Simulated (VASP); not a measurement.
Set up this calculation in VASP 6.6.1, as the native input.

* Task: single point
* Functional: PBE
* Potentials or basis: VASP PAW PBE potentials, release 64 (Ni, S, Se)
* Cutoff: 520 eV
* k mesh: 6 × 6 × 1
* Occupations: methfessel-paxton, width 0.5 eV
* Spin: no spin polarisation
* Dipole correction: yes
* Further INCAR settings: ALGO = Normal; EDIFF = 1e-06; NBANDS = 18; NELMDL = -8

The structure of NiSeS lies in POSCAR:

```
NiSeS
1.0
    3.4900518058      0.0000000000      0.0000000000
   -1.7450259029      3.0224735243      0.0000000000
    0.0000000000      0.0000000000     29.9193342808
Ni S Se
1 1 1
Direct
    0.3333333333      0.6666666667      0.3034156851
    0.6666666667      0.3333333333      0.3389171036
    0.6666666667      0.3333333333      0.2600937073
```

These files were run (other wordings do the same):

INCAR

```
SYSTEM = NiSeS
ALGO = Normal
DIPOL = 0.5 0.5 0.301
EDIFF = 1E-6
ENCUT = 520
GGA = PE
GGA_COMPAT = .FALSE.
IDIPOL = 3
ISIF = 2
ISMEAR = 1
LASPH = .TRUE.
LCHARG = .FALSE.
LDIPOL = .TRUE.
LREAL = .FALSE.
LWAVE = .FALSE.
NBANDS = 18
NELM = 120
NELMDL = -8
PREC = Accurate
SIGMA = 0.5
```

KPOINTS

```
k-points
0
G
  6 6 1
  0 0 0
```

Potentials or basis: VASP PAW PBE potentials, release 64 (Ni, S, Se).

Launch:

```sh
$ cat potpaw_PBE.64/Ni/POTCAR potpaw_PBE.64/S/POTCAR potpaw_PBE.64/Se/POTCAR > POTCAR
$ mpirun -np 1 vasp_std > vasp.out
```

Results of the run:

The largest force is 0.334 eV/Å. The band gap on the k mesh is zero (bands 11 and 12 overlap by 0.40 eV).

Caveat: the run has no spin polarisation.

Run time: 2.4 min on 1 thread of Intel Xeon 8481C, on a shared host, peak memory 0.45 GiB.
